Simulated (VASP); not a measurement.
# CeTi2Si2C (I4/mmm) in VASP: single point with PBE

Aim: the single point of CeTi2Si2C with PBE.

Everything below comes from runs of VASP 6.6.1. Logs are shortened: lines on timing, memory, paths and dates and some standing lists are left out, and cuts for length are marked.

**1. The cell of the first run**

The structure is tetragonal, space group I4/mmm (No. 139). The conventional cell has a = 4.107 Å, b = 4.107 Å, c = 10.876 Å, α = 90.00°, β = 90.00°, γ = 90.00°. Within 2.1 Å of C (site symmetry 4/mmm) lie 2 Si at 1.61 Å. Within 3.1 Å of Ti (site symmetry -4m2) lie 4 Si at 2.34 Å and 4 Ti at 2.90 Å. Within 2.1 Å of Si (site symmetry 4mm) lie 1 C at 1.61 Å. Within 3.9 Å of Ce (site symmetry 4/mmm) lie 4 C at 2.90 Å and 10 Si at 3.32 to 3.83 Å and 8 Ti at 3.41 Å.

**2. Single point, PBE**

Input file POSCAR:

```
CeTi2Si2C
1.0
    0.0000000000      4.1073360800      0.0000000000
    4.1073360800      0.0000000000      0.0000000000
    2.0536680400      2.0536680400     -5.4379717300
C Ti Si Ce
1 2 2 1
Direct
    0.0000000000      0.0000000000      0.0000000000
    0.7500000000      0.2500000000      0.5000000000
    0.2500000000      0.7500000000      0.5000000000
    0.1477200000      0.1477200000      0.7045600000
    0.8522800000      0.8522800000      0.2954400000
    0.5000000000      0.5000000000      0.0000000000
```

Input file INCAR.step1:

```
SYSTEM = CeTi2Si2C
PREC = Accurate ; ENCUT = 520
EDIFF = 1E-6 ; ISMEAR = -1
SIGMA = 0.1 ; LREAL = .FALSE.
LASPH = .TRUE. ; NELM = 200
ALGO = Normal ; ISIF = 2
LWAVE = .FALSE. ; LCHARG = .TRUE.
LMAXMIX = 6 ; GGA = PE
NBANDS = 33 ; GGA_COMPAT = .FALSE.
NEDOS = 2001 ; LORBIT = 11
```

Input file KPOINTS.step1:

```
Automatic mesh
0
G
  6 6 6
  0 0 0
```

Input file INCAR.step2:

```
SYSTEM = CeTi2Si2C
PREC = Accurate ; ENCUT = 520
EDIFF = 1E-6 ; ISMEAR = -5
SIGMA = 0.1 ; LREAL = .FALSE.
LASPH = .TRUE. ; NELM = 200
ALGO = Normal ; ISIF = 2
LWAVE = .FALSE. ; LCHARG = .FALSE.
LMAXMIX = 6 ; GGA = PE
LORBIT = 11 ; NEDOS = 1001
ICHARG = 11 ; GGA_COMPAT = .FALSE.
```

Input file KPOINTS.step2:

```
Automatic mesh
0
G
  9 9 9
  0 0 0
```

Potentials or basis: VASP PAW PBE potentials, release 64 (C, Ti_sv, Si, Ce).

Command:

```bash
> cat potpaw_PBE.64/C/POTCAR potpaw_PBE.64/Ti_sv/POTCAR potpaw_PBE.64/Si/POTCAR potpaw_PBE.64/Ce/POTCAR > POTCAR
> cp INCAR.step1 INCAR
> cp KPOINTS.step1 KPOINTS
> mpirun -np 1 vasp_std > vasp.out
> cp INCAR.step2 INCAR
> cp KPOINTS.step2 KPOINTS
> mpirun -np 1 vasp_std > vasp.out
```

OUTCAR:

```text
SYSTEM = CeTi2Si2C
   PREC = Accurate
   ENCUT = 520
   EDIFF = 1E-6
   ISMEAR = -5
   LREAL = .FALSE.
   LASPH = .TRUE.
   NELM = 200
   ISIF = 2
   GGA = PE
   LORBIT = 11
   ICHARG = 11

 ion  position               nearest neighbor table
   1  0.000  0.000  0.000-   4 1.61   5 1.61
   2  0.750  0.250  0.500-   5 2.34   4 2.34   5 2.34   4 2.34   3 2.90   3 2.90   3 2.90   3 2.90

   3  0.250  0.750  0.500-   5 2.34   4 2.34   5 2.34   4 2.34   2 2.90   2 2.90   2 2.90   2 2.90

   4  0.148  0.148  0.705-   1 1.61   3 2.34   2 2.34   2 2.34   3 2.34
   5  0.852  0.852  0.295-   1 1.61   2 2.34   3 2.34   2 2.34   3 2.34
   6  0.500  0.500  0.000-

  LATTYP: Found a body centered tetragonal cell.
 ALAT       =     4.1073360800
 C/A-ratio  =     2.6479312255

  Lattice vectors:

 A1 = (  -2.0536680400,   2.0536680400,   5.4379717300)
 A2 = (   2.0536680400,  -2.0536680400,   5.4379717300)
 A3 = (   2.0536680400,   2.0536680400,  -5.4379717300)

Analysis of symmetry for initial positions (statically):
=====================================================================
 Subroutine PRICEL returns:
 Original cell was already a primitive cell.

 Routine SETGRP: Setting up the symmetry group for a
 body centered tetragonal supercell.

 Subroutine GETGRP returns: Found 16 space group operations
 (whereof 16 operations were pure point group operations)
 out of a pool of 16 trial point group operations.

The static configuration has the point symmetry D_4h.

Analysis of symmetry for dynamics (positions and initial velocities):
=====================================================================
 Subroutine PRICEL returns:
 Original cell was already a primitive cell.

 Routine SETGRP: Setting up the symmetry group for a
 body centered tetragonal supercell.

 Subroutine GETGRP returns: Found 16 space group operations
 (whereof 16 operations were pure point group operations)
 out of a pool of 16 trial point group operations.

The dynamic configuration has the point symmetry D_4h.

 Subroutine INISYM returns: Found 16 space group operations
 (whereof 16 operations are pure point group operations),
 and found     1 'primitive' translations

----------------------------------------------------------------------------------------

                                     Primitive cell

  volume of cell :      91.7397

  direct lattice vectors                    reciprocal lattice vectors
     0.000000000  4.107336080  0.000000000     0.000000000  0.243466807  0.091946046
     4.107336080  0.000000000  0.000000000     0.243466807  0.000000000  0.091946046
     2.053668040  2.053668040 -5.437971730     0.000000000  0.000000000 -0.183892092

  length of vectors
     4.107336080  4.107336080  6.164952666     0.260250190  0.260250190  0.183892092

  position of ions in fractional coordinates (direct lattice)
     0.000000000  0.000000000  0.000000000
     0.750000000  0.250000000  0.500000000
     0.250000000  0.750000000  0.500000000
     0.147720000  0.147720000  0.704560000
     0.852280000  0.852280000  0.295440000
     0.500000000  0.500000000  0.000000000

  ion indices of the primitive-cell ions
   primitive index   ion index
                 1           1
                 2           2
                 3           3
                 4           4
                 5           5
                 6           6

----------------------------------------------------------------------------------------

 KPOINTS: Automatic mesh

Automatic generation of k-mesh.
 Grid dimensions read from file:
 generate k-points for:    9    9    9

 Generating k-lattice:

  Cartesian coordinates                     Fractional coordinates (reciprocal lattice)
     0.000000000  0.027051867  0.010216227     0.111111111  0.000000000  0.000000000
     0.027051867  0.000000000  0.010216227     0.000000000  0.111111111  0.000000000
     0.000000000  0.000000000 -0.020432455     0.000000000  0.000000000  0.111111111

  Length of vectors
     0.028916688  0.028916688  0.020432455

  Shift w.r.t. Gamma in fractional coordinates (k-lattice)
     0.000000000  0.000000000  0.000000000

 TETIRR: Found   2011 inequivalent tetrahedra from     4374

 Subroutine IBZKPT returns following result:
 ===========================================

 Found     75 irreducible k-points:

 Following reciprocal coordinates:
            Coordinates               Weight
  0.000000  0.000000  0.000000      1.000000
  0.111111  0.000000  0.000000      8.000000
  0.222222  0.000000  0.000000      8.000000
  0.333333  0.000000 -0.000000      8.000000
  0.444444  0.000000  0.000000      8.000000
  0.111111  0.111111  0.000000      8.000000
[... 16 lines left out ...]
 -0.333333  0.333333  0.000000      4.000000
  0.444444  0.444444  0.000000      8.000000
 [... further k-points ...]
   k-points           NKPTS =     75   k-points in BZ     NKDIM =     75   number of bands    NBANDS=     28
   number of dos      NEDOS =   1001   number of ions     NIONS =      6
   total plane-waves  NPLWV =  49152
   dimension x,y,z NGX =    32 NGY =   32 NGZ =   48
   dimension x,y,z NGXF=    64 NGYF=   64 NGZF=   96
   ions per type =               1   2   2   1
   NGX,Y,Z   is equivalent  to a cutoff of  12.95, 12.95, 12.94 a.u.
   NGXF,Y,Z  is equivalent  to a cutoff of  25.90, 25.90, 25.89 a.u.
 SYSTEM =  CeTi2Si2C
   PREC   = accura    normal or accurate (medium, high low for compatibility)
   ISTART =      0    job   : 0-new  1-cont  2-samecut
   ICHARG =     11    charge: 1-file 2-atom 10-const
   ISPIN  =      1    spin polarized calculation?
   LNONCOLLINEAR =      F non collinear calculations
   LSORBIT =      F    spin-orbit coupling
   LASPH  =      T    aspherical Exc in radial PAW
   ENCUT  =  520.0 eV  38.22 Ry    6.18 a.u.   7.64  7.64 11.46*2*pi/ulx,y,z
   NELM   =    200;   NELMIN=  2; NELMDL=  0     # of ELM steps
   EDIFF  = 0.1E-05   stopping-criterion for ELM
   LREAL  =      F    real-space projection
   EDIFFG = 0.1E-04   stopping-criterion for IOM
   NSW    =      0    number of steps for IOM
   IBRION =     -1    ionic relax: 0-MD 1-quasi-New 2-CG
   NFREE  =      0    steps in history (QN), initial steepest desc. (CG)
   ISIF   =      2    stress and relaxation
   ISYM   =      2    0-nonsym 1-usesym 2-fastsym
   POTIM  = 0.5000    time-step for ionic-motion
   TEBEG  =    0.0;   TEEND  =   0.0 temperature during run
   PSTRESS=    0.0 pullay stress
   NELECT =      48.0000    total number of electrons
   NUPDOWN=      -1.0000    fix difference up-down
   EMIN   =  10.00;   EMAX   =-10.00  energy-range for DOS
   EFERMI =   0.00;   METHOD = LEGACY
   ISMEAR =    -5;   SIGMA  =   0.10  broadening in eV -4-tet -1-fermi 0-gaus
   EFERMI_NEDOS =   21; number of points for ismear=-14 and -15
   IALGO  =     38    algorithm
   IMIX   =      4    mixing-type and parameters
     AMIX     =   0.40;   BMIX     =  1.00
     AMIX_MAG =   1.60;   BMIX_MAG =  1.00
  volume/ion in A,a.u.               =      15.29       103.18
  Fermi-wavevector in a.u.,A,eV,Ry     =   1.319176  2.492881 23.677206  1.740226
  Thomas-Fermi vector in A             =   2.449093
   LORBIT       =     11    0 simple, 1 ext, 2 COOP (PROOUT), +10 PAW based schemes
   GGA     = PE    functional components
   LHFCALC =     F    Hartree Fock is set to
   AEXX    =    0.0000 exact exchange contribution
   IVDW    =     0    specifies the selected vdW correction
   LEPSILON=     F    determine dielectric tensor
   LRPA    =     F    only Hartree local field effects (RPA)
 non-spin polarized calculation
 Fermi weights with tetrahedron method with Bloechl corrections
  energy-cutoff  :      520.00
  volume of cell :       91.74
 maximum number of plane-waves:      2493

 number of electron      48.0000008 magnetization

 Free energy of the ion-electron system (eV)
  ---------------------------------------------------
  ext. energy  EPLUGINS =         0.00000000
  ---------------------------------------------------
  free energy    TOTEN  =       -39.13092323 eV

  energy without entropy =      -39.13092323  energy(sigma->0) =      -39.13092323

 E-fermi :   9.2837     XC(G=0): -11.4820

 val. band max:        9.3112659977   @ k =  -0.2222   0.1111   0.0000
 cond. band min:       9.2144878094   @ k =   0.0000   0.0000   0.0000
 fundamental gap:     -0.0967781882
 Fermi energy:         9.2836912604

 k-point     1 :       0.0000    0.0000    0.0000
  band No.  band energies     occupation
      1     -46.7947      2.00000
      2     -46.7023      2.00000
      3     -25.2300      2.00000
      4     -23.2597      2.00000
      5     -23.2597      2.00000
      6     -23.2341      2.00000
[... 20 lines left out ...]
     27       9.7822      0.00000
     28       9.9223      0.00000

 k-point     2 :       0.1111    0.0000    0.0000
  band No.  band energies     occupation
      1     -46.7919      2.00000
      2     -46.7051      2.00000
      3     -25.2280      2.00000
      4     -23.2513      2.00000
      5     -23.2489      2.00000
      6     -23.2300      2.00000
[... 20 lines left out ...]
     27       9.7914      0.00000
     28       9.9030      0.00000

 k-point     3 :       0.2222    0.0000    0.0000
  band No.  band energies     occupation
      1     -46.7837      2.00000
      2     -46.7129      2.00000
      3     -25.2230      2.00000
      4     -23.2286      2.00000
      5     -23.2179      2.00000
      6     -23.2163      2.00000
[... 616 lines left out ...]
      3     -25.2029      2.00000
      4     -23.3144      2.00000
      5     -23.2235      2.00000
      6     -23.1905      2.00000
[... 20 lines left out ...]
     27       9.6388      0.00000
     28       9.8127      0.00000

 k-point    24 :       0.4444    0.4444    0.0000
  band No.  band energies     occupation
      1     -46.7488      2.00000
      2     -46.7460      2.00000
      3     -25.1955      2.00000
      4     -23.3274      2.00000
      5     -23.3193      2.00000
      6     -23.1783      2.00000
[... 20 lines left out ...]
     27       9.7058      0.00000
     28       9.7875      0.00000

 [... further k-points ...]

------------------------ aborting loop because EDIFF is reached ----------------------------------------

  FORCE on cell =-STRESS in cart. coord.  units (eV):
  Direction    XX          YY          ZZ          XY          YZ          ZX
  --------------------------------------------------------------------------------------
  -------------------------------------------------------------------------------------
  Total        5.6138845      5.6138845     32.7080520      0.0000000      0.0000000      0.0000000
  in kB       98.0430092     98.0430092    571.2258278      0.0000000      0.0000000      0.0000000
  external PRESSURE =     255.7706154 kB  Pullay stress =       0.0000000 kB

 VOLUME and BASIS-vectors are now :
 -----------------------------------------------------------------------------
  energy-cutoff  :      520.00
  volume of cell :       91.74
      direct lattice vectors                 reciprocal lattice vectors
     0.000000000  4.107336080  0.000000000     0.000000000  0.243466807  0.091946046
     4.107336080  0.000000000  0.000000000     0.243466807  0.000000000  0.091946046
     2.053668040  2.053668040 -5.437971730     0.000000000  0.000000000 -0.183892092

 POSITION                                       TOTAL-FORCE (eV/Angst)
 -----------------------------------------------------------------------------------
      0.00000      0.00000      0.00000         0.000000     -0.000000      0.000000
      2.05367      4.10734     -2.71899         0.000000     -0.000000      0.000000
      4.10734      2.05367     -2.71899        -0.000000      0.000000      0.000000
      2.05367      2.05367     -3.83138        -0.000000     -0.000000      2.294957
      4.10734      4.10734     -1.60659         0.000000      0.000000     -2.294957
      2.05367      2.05367      0.00000         0.000000     -0.000000      0.000000
 -----------------------------------------------------------------------------------
    total drift:                               -0.000000     -0.000000      0.000000

  FREE ENERGIE OF THE ION-ELECTRON SYSTEM (eV)
  ---------------------------------------------------
  free  energy   TOTEN  =       -39.1309232292 eV

  energy  without entropy=      -39.1309232292  energy(sigma->0) =      -39.13092323

 total charge

# of ion       s       p       d       f       tot
--------------------------------------------------
    1        0.949   1.676   0.000   0.000   2.624
    2        2.251   6.204   2.193   0.000  10.649
    3        2.251   6.204   2.193   0.000  10.649
    4        0.816   1.180   0.000   0.000   1.996
    5        0.816   1.180   0.000   0.000   1.996
    6        2.036   5.704   0.818   0.863   9.421
--------------------------------------------------
tot          9.118  22.148   5.205   0.863  37.334
```

Wall time 4.7 min (1 thread of Intel Xeon (Emerald Rapids), shared host); peak memory 0.39 GiB.

Results:

| Property | Result |
| --- | --- |
| Valence electrons inside the program's atomic spheres | C 2.62; Ti 10.65; Si 2.00; Ce 9.42 |

Caveat: spin-orbit coupling is left out, which moves the levels of the heavy elements; semilocal functionals describe open f shells poorly, which spoils levels, moments and volumes. Spin polarisation is off, so any magnetic state and its effect on volume and gap are missing.
